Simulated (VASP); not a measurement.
**Ba3Lu: single point with LDA**

Ba3Lu:

```
CELL_PARAMETERS angstrom
5.58815 0.00000 0.00000
0.00000 5.58815 0.00000
0.00000 0.00000 5.58815
ATOMIC_POSITIONS crystal
Lu 0.00000 0.00000 0.00000
Ba 0.00000 0.50000 0.50000
Ba 0.50000 0.00000 0.50000
Ba 0.50000 0.50000 0.00000
```

```json
{
 "Program": "VASP 6.6.1",
 "Task": "single point",
 "Functional": "LDA",
 "Potentials or basis": "VASP PAW PBE potentials, release 64 (Lu, Ba_sv)",
 "Cutoff": "600 eV",
 "k mesh": "5 × 5 × 5",
 "Occupations": "methfessel-paxton, width 0.05 eV",
 "Spin": "no spin polarisation"
}
```

| Quantity | Value |
| --- | --- |
| Pressure | -0.1 GPa |
| Band gap on the k mesh | zero (an odd number of electrons rules out a gap without spin polarisation) |

Levels at points of the mesh, in eV from the Fermi level:
```
           k point  band 23  band 24  band 25  band 26  band 27  band 28  band 29  band 30  band 31  band 32
(0.00, 0.00, 0.00)    -5.96    -3.75    -1.64    -1.14    -1.14    -0.60    -0.60    -0.60     1.89     1.89
```

It took 78 s on 1 thread of Intel Xeon 8481C (shared host), peak memory 0.29 GiB.

Caveat: the PAW data sets were made with another functional, which shifts forces and pressure a little; spin-orbit coupling is left out, which moves the levels of the heavy elements.
